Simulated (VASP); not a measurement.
Wanted: the native input for a VASP 6.6.1 run.

```yaml
Task: single point
Functional: PBE
Potentials_or_basis: VASP PAW PBE potentials, release 64 (Mg, O)
Cutoff: 520 eV
k_mesh: 1 × 1 × 1
Occupations: fermi-dirac, width 0.01 eV
Spin: no spin polarisation
Dipole_correction: no
Further_INCAR_settings: LREAL = Auto; ALGO = Normal; EDIFF = 1e-06; NBANDS = 82
```

The structure of Mg16O15 (a cell with a defect) (vacancy hop of O) lies in POSCAR:

```
Mg16O15
1.0
   -4.2543812300      4.2543812300      4.2543812300
    4.2543812300     -4.2543812300      4.2543812300
    4.2543812300      4.2543812300     -4.2543812300
Mg O
16 15
Direct
    0.0102517846      0.0092987671      0.0091297648
   -0.0026869947      0.2490024854      0.7484432701
    0.0144080882      0.5001779072      0.5000066719
   -0.0026846442      0.7486622209      0.2487508624
    0.2502031300     -0.0033627687      0.7545463903
    0.2501914949      0.2234116899      0.5235411167
    0.2501949032      0.5237412633      0.2232060196
    0.2502018372      0.7547443039     -0.0035854803
    0.5030889063      0.0015478162      0.5016374614
    0.4901511847      0.2492518753      0.2490840484
    0.5030907867      0.5018937854      0.0013319211
    0.4860038131      0.7359774150      0.7358078251
    0.7375522621     -0.0076933632      0.2448269075
    0.7375925735      0.2450265840     -0.0078687119
    0.7628463047      0.5049546300      0.7574674966
    0.7628001170      0.7576211030      0.5047381473
   -0.0071421667     -0.0034420987      0.4973558752
    0.2502011321      0.3832646657      0.3828086652
   -0.0070955089      0.4975711826     -0.0036119236
    0.0008034071      0.7505374642      0.7503877362
    0.2502001919     -0.0110360350      0.2475181332
    0.2502014846      0.2477390819     -0.0112002187
    0.2501999568      0.5036632554      0.7666316965
    0.2502007795      0.7667542760      0.5034124551
    0.4996088468     -0.0000607609     -0.0002110765
    0.5075325607      0.2538984970      0.7546900069
    0.5074868432      0.7548626525      0.2536780184
    0.7502128576     -0.0025611245      0.7526794913
    0.7501824184      0.2528670897      0.4972304750
    0.7501932308      0.4974236876      0.2526649451
    0.7502231999      0.7528893926     -0.0027468154
```

One way to write it, as run:

INCAR

```
  PREC = Accurate
  ENCUT = 520
  EDIFF = 1E-6
  ISMEAR = -1
  SIGMA = 0.01
  LREAL = Auto
  LASPH = T
  NELM = 120
  ALGO = Normal
  ISIF = 2
  LWAVE = F
  LCHARG = F
  GGA = PE
  NBANDS = 82
  GGA_COMPAT = F
```

KPOINTS

```
regular mesh
0
Gamma
  1 1 1
```

Potentials or basis: VASP PAW PBE potentials, release 64 (Mg, O).

Launch:

```console
$ cat potpaw_PBE.64/Mg/POTCAR potpaw_PBE.64/O/POTCAR > POTCAR
$ mpirun -np 1 vasp_gam > vasp.out
```

It gave:

* Pressure: 6.2 GPa
* Largest force: 0.067 eV/Å
* Band gap on the k mesh: 2.55 eV

Caveat: the k points lie up to 1.04 Å⁻¹ apart.

Run time: 77 s on 1 thread of Intel Xeon 6975P-C (shared host), peak memory 0.39 GiB.
